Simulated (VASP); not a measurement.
# CmAs (Fm-3m) in VASP: further runs

CmAs is run at these levels: PBE; tasks: single point.

Program: VASP 6.6.1. These are calculated values, not measurements. Logs are shortened: lines on timing, memory, paths and dates and some standing lists are left out, and cuts for length are marked.

## 1. The cell of the first run

It takes space group Fm-3m (No. 225, cubic). Conventional cell: a = 5.901 Å, b = 5.901 Å, c = 5.901 Å, α = 90.00°, β = 90.00°, γ = 90.00°. Within 3.9 Å of Cm (site symmetry m-3m) lie 6 As at 2.95 Å. As (site symmetry m-3m) has 6 Cm at 2.95 Å within 3.9 Å.

## 2. Single point, PBE, collinear spin

Input file INCAR:

```
ALGO = Normal ; EDIFF = 1E-6
ENCUT = 520 ; GGA = PE
ISIF = 2 ; ISMEAR = -1
ISPIN = 2 ; LASPH = True
LCHARG = False ; LMAXMIX = 6
LORBIT = 11 ; LREAL = False
LWAVE = False ; MAGMOM = 6.7 0
NBANDS = 22 ; NELM = 150
PREC = Accurate ; SIGMA = 0.025
```

Input file KPOINTS:

```
k-points
0
Gamma
  7 7 7
```

Input file POSCAR:

```
CmAs
1.0
    0.0000000000      2.9505000000      2.9505000000
    2.9505000000      0.0000000000      2.9505000000
    2.9505000000      2.9505000000      0.0000000000
Cm As
1 1
Direct
    0.5000000000      0.5000000000      0.5000000000
    0.0000000000      0.0000000000      0.0000000000
```

Potentials or basis: VASP PAW PBE potentials, release 64 (Cm, As).

Launch:

```
cat potpaw_PBE.64/Cm/POTCAR potpaw_PBE.64/As/POTCAR > POTCAR
mpirun -np 1 vasp_std > vasp.out
```

OUTCAR:

```text
EDIFF = 1E-6
   ENCUT = 520
   GGA = PE
   ISIF = 2
   ISMEAR = -1
   ISPIN = 2
   LASPH = True
   LORBIT = 11
   LREAL = False
   NELM = 150
   PREC = Accurate

 ion  position               nearest neighbor table
   1  0.500  0.500  0.500-   2 2.95   2 2.95   2 2.95   2 2.95   2 2.95   2 2.95
   2  0.000  0.000  0.000-   1 2.95   1 2.95   1 2.95   1 2.95   1 2.95   1 2.95

  LATTYP: Found a face centered cubic cell.
 ALAT       =     5.9010000000

  Lattice vectors:

 A1 = (   0.0000000000,   2.9505000000,   2.9505000000)
 A2 = (   2.9505000000,   0.0000000000,   2.9505000000)
 A3 = (   2.9505000000,   2.9505000000,   0.0000000000)

Analysis of symmetry for initial positions (statically):
=====================================================================
 Subroutine PRICEL returns:
 Original cell was already a primitive cell.

 Routine SETGRP: Setting up the symmetry group for a
 face centered cubic supercell.

 Subroutine GETGRP returns: Found 48 space group operations
 (whereof 48 operations were pure point group operations)
 out of a pool of 48 trial point group operations.

The static configuration has the point symmetry O_h .

Analysis of symmetry for dynamics (positions and initial velocities):
=====================================================================
 Subroutine PRICEL returns:
 Original cell was already a primitive cell.

 Routine SETGRP: Setting up the symmetry group for a
 face centered cubic supercell.

 Subroutine GETGRP returns: Found 48 space group operations
 (whereof 48 operations were pure point group operations)
 out of a pool of 48 trial point group operations.

The dynamic configuration has the point symmetry O_h .

Analysis of structural, dynamic, and magnetic symmetry:
=====================================================================
 Subroutine PRICEL returns:
 Original cell was already a primitive cell.

 Routine SETGRP: Setting up the symmetry group for a
 face centered cubic supercell.

 Subroutine GETGRP returns: Found 48 space group operations
 (whereof 48 operations were pure point group operations)
 out of a pool of 48 trial point group operations.

The overall configuration has the point symmetry O_h .

 Subroutine INISYM returns: Found 48 space group operations
[... 109 lines left out ...]
   IALGO  =     38    algorithm
   IMIX   =      4    mixing-type and parameters
     AMIX     =   0.40;   BMIX     =  1.00
     AMIX_MAG =   1.60;   BMIX_MAG =  1.00
  volume/ion in A,a.u.               =      25.69       173.33
  Fermi-wavevector in a.u.,A,eV,Ry     =   1.252406  2.366704 21.341023  1.568521
  Thomas-Fermi vector in A             =   2.386308
   LORBIT       =     11    0 simple, 1 ext, 2 COOP (PROOUT), +10 PAW based schemes
   GGA     = PE    functional components
   LHFCALC =     F    Hartree Fock is set to
   AEXX    =    0.0000 exact exchange contribution
   IVDW    =     0    specifies the selected vdW correction
   LEPSILON=     F    determine dielectric tensor
   LRPA    =     F    only Hartree local field effects (RPA)
 spin polarized calculation
  energy-cutoff  :      520.00
  volume of cell :       51.37
 maximum number of plane-waves:      1411
   NGX = 15   NGY = 15   NGZ = 15

 number of electron      23.0000001 magnetization       6.9653820

 Free energy of the ion-electron system (eV)
  ---------------------------------------------------
  ext. energy  EPLUGINS =         0.00000000
  ---------------------------------------------------
  free energy    TOTEN  =       -25.06377457 eV

  energy without entropy =      -25.06319327  energy(sigma->0) =      -25.06348392

 E-fermi :   7.4959     XC(G=0): -10.5363

 val. band max:        7.4692654315   @ k =   0.4286   0.4286   0.0000
 cond. band min:       7.6076488119   @ k =   0.1429   0.1429   0.0000
 fundamental gap:      0.1383833804
 Fermi energy:         7.4958524353

 spin component 1

 k-point     1 :       0.0000    0.0000    0.0000
  band No.  band energies     occupation
      1     -44.3693      1.00000
      2     -14.0869      1.00000
      3     -14.0869      1.00000
      4     -14.0869      1.00000
      5      -3.6990      1.00000
      6       4.4251      1.00000
[... 489 lines left out ...]
     21      15.8635      0.00000
     22      17.1803      0.00000
 Fermi energy:         7.4958524353

 spin component 2

 k-point     1 :       0.0000    0.0000    0.0000
  band No.  band energies     occupation
      1     -40.6605      1.00000
      2     -11.3752      1.00000
      3     -11.3752      1.00000
      4     -11.3752      1.00000
      5      -3.6380      1.00000
      6       6.7286      1.00000
[... 489 lines left out ...]
     21      16.7639      0.00000
     22      18.0142      0.00000

------------------------ aborting loop because EDIFF is reached ----------------------------------------

  FORCE on cell =-STRESS in cart. coord.  units (eV):
  Direction    XX          YY          ZZ          XY          YZ          ZX
  --------------------------------------------------------------------------------------
  -------------------------------------------------------------------------------------
  Total        0.1738727      0.1738727      0.1738727      0.0000000      0.0000000      0.0000000
  in kB        5.4228207      5.4228207      5.4228207      0.0000000      0.0000000      0.0000000
  external PRESSURE =       5.4228207 kB  Pullay stress =       0.0000000 kB

 VOLUME and BASIS-vectors are now :
 -----------------------------------------------------------------------------
  energy-cutoff  :      520.00
  volume of cell :       51.37
      direct lattice vectors                 reciprocal lattice vectors
     0.000000000  2.950500000  2.950500000    -0.169462803  0.169462803  0.169462803
     2.950500000  0.000000000  2.950500000     0.169462803 -0.169462803  0.169462803
     2.950500000  2.950500000  0.000000000     0.169462803  0.169462803 -0.169462803

 POSITION                                       TOTAL-FORCE (eV/Angst)
 -----------------------------------------------------------------------------------
      2.95050      2.95050      2.95050        -0.000000     -0.000000     -0.000000
      0.00000      0.00000      0.00000         0.000000      0.000000      0.000000
 -----------------------------------------------------------------------------------
    total drift:                               -0.000000     -0.000000      0.000000

  FREE ENERGIE OF THE ION-ELECTRON SYSTEM (eV)
  ---------------------------------------------------
  free  energy   TOTEN  =       -25.0637745689 eV

  energy  without entropy=      -25.0631932713  energy(sigma->0) =      -25.06348392

 total charge

# of ion       s       p       d       f       tot
--------------------------------------------------
    1        2.153   6.261   0.738   6.984  16.136
    2        1.209   1.638   0.019   0.000   2.866
--------------------------------------------------
tot          3.362   7.899   0.757   6.984  19.002

 magnetization (x)

# of ion       s       p       d       f       tot
--------------------------------------------------
    1        0.019  -0.104   0.165   6.657   6.737
    2       -0.011  -0.089   0.009   0.000  -0.091
--------------------------------------------------
tot          0.009  -0.193   0.174   6.657   6.647
```

stdout:

```text
POSCAR found type information on POSCAR CmAs
 POSCAR found :  2 types and       2 ions
 scaLAPACK will be used
 LDA part: xc-table for (Slater+PW92), standard interpolation
 POSCAR, INCAR and KPOINTS ok, starting setup
 FFT: planning ... GRIDC
 FFT: planning ... GRID_SOFT
 FFT: planning ... GRID
 WAVECAR not read
 entering main loop
```

Wall time 49 s (1 thread of Intel Xeon Platinum 8488C (Sapphire Rapids), shared host); peak memory 0.24 GiB.

Results:

```
Free energy                                           : -25.0638 eV
Pressure                                              : 0.5 GPa
Band gap on the k mesh                                : zero (filled and empty bands overlap)
Net moment                                            : 6.97 μB per cell
Site moments                                          : Cm +6.74; As -0.09 μB
Valence electrons inside the program's atomic spheres : Cm 16.14; As 2.87
```

Levels at points of the mesh, in eV from the Fermi level:
Spin up:
| k point | band 13 | band 14 | band 15 | band 16 | band 17 | band 18 |
| --- | --- | --- | --- | --- | --- | --- |
| (0.00, 0.00, 0.00) | 0.99 | 0.99 | 0.99 | 1.14 | 1.14 | 1.14 |
Spin down:
```tsv
k point	band 4	band 5	band 6	band 7	band 8	band 9	band 10	band 11	band 12	band 13
(0.00, 0.00, 0.00)	-18.87	-11.13	-0.77	-0.77	-0.77	0.94	1.44	1.44	1.44	1.96
```

Caveat: the magnetic or orbital state may not be the lowest; spin-orbit coupling is left out, which moves the levels of the heavy elements.

## 3. Single point, PBE, non-collinear spin, typed start, spin-orbit coupling

Input file INCAR:

```
SYSTEM = CmAs
PREC = Accurate
ENCUT = 520
EDIFF = 1E-6
ISMEAR = -1
SIGMA = 0.025
LREAL = .FALSE.
LASPH = .TRUE.
NELM = 150
ALGO = Fast
ISIF = 2
LWAVE = .FALSE.
LCHARG = .FALSE.
LNONCOLLINEAR = .TRUE.
MAGMOM = 0 0 6.7 0 0 0
LORBIT = 11
LSORBIT = .TRUE.
GGA_COMPAT = .FALSE.
LORBMOM = .TRUE.
LMAXMIX = 6
GGA = PE
NBANDS = 35
```

Input file KPOINTS:

```
Automatic mesh
0
G
  7 7 7
  0 0 0
```

POSCAR is that of step 2.

Potentials or basis: VASP PAW PBE potentials, release 64 (Cm, As).

Launch:

```
cat potpaw_PBE.64/Cm/POTCAR potpaw_PBE.64/As/POTCAR > POTCAR
mpirun -np 1 vasp_ncl > vasp.out
```

Run time: 6.8 min. Hardware: 1 thread of Intel Xeon Platinum 8488C (Sapphire Rapids), shared host; peak memory 0.43 GiB.

The run converged. Its results:

```
Free energy                                           : -29.0615 eV
Pressure                                              : -0.1 GPa
Net moment                                            : 6.63 μB per cell
Valence electrons inside the program's atomic spheres : Cm 17.01; As 2.86
```

Moments on the atoms (μB; x, y, z):
```
Cm   0.00  0.00  6.54
As   0.00  0.00 -0.09
```

Caveat: the magnetic or orbital state may not be the lowest. The state reached can hang on the start; a lower one may exist.

The gap in the log of VASP goes by the Fermi energy; the results here count the filled bands.